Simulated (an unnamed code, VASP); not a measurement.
**One calculation of GaSe5, two programs**

```
CELL_PARAMETERS angstrom
4.80648 0.00000 0.00000
-2.40324 4.16253 0.00000
0.00000 0.00000 12.35411
ATOMIC_POSITIONS crystal
Ga 0.00000 0.00000 0.00000
Se 0.33333 0.66667 0.50000
Se 0.66667 0.33333 0.50000
Se 0.00000 0.00000 0.50000
Se 0.00000 0.00000 0.82192
Se 0.00000 0.00000 0.17808
```

Alike in both runs: functional PBE; k mesh 12 × 12 × 4; occupations gaussian, width 0.1 eV; no spin polarisation.

The unnamed code relaxed the structure, and its values are those at the end. VASP's run is a single point on that final structure, the one shown.

|  | VASP | unnamed code |
| --- | --- | --- |
| version | VASP 6.6.1 | unnamed code |
| potentials or method | VASP PAW PBE potentials, release 64 (Ga_d, Se) | scalar-relativistic, plane waves, PAW |
| plane-wave cutoff (eV) | 520 | 420 |
| valence electrons in the cell | 43 | 93 |

|  | VASP | unnamed code | unnamed code less VASP |
| --- | --- | --- | --- |
| gap on the k mesh at the Fermi level (eV) | none | none | - |
| pressure (GPa) | 0.0 | 0.0 | -0.02 |
| rms of the force components (eV/Å) | 0.007 | 0.001 | -0.0065 |

A gap of «none» marks a metal or a gap that the smearing closes. The functional is the same, so the differences come from potentials, cutoffs and numerics. VASP's potentials hold 43 valence electrons a cell and the unnamed code's 93, so a difference there can come from the potentials and not from the codes.

Time and hardware:

|  | unnamed code | VASP |
| --- | --- | --- |
| wall time | 220 s | not given |
| run on | 1 thread | 1 core |
| processor | Arm Neoverse V2 | Intel Xeon 8259CL |
| launch command | `dft run input.yaml --threads 1 --pin off --max-ram 2560MiB --backend cpu --events-out ev --progress --plain --runs-dir out` | `mpirun -np 1 vasp_std > vasp.out` |

Each run was timed once on a host shared with other jobs, which can slow it. The unnamed code's time covers its whole relaxation, of 6 steps. The unnamed code was a development build. These times show the scale of the cost.
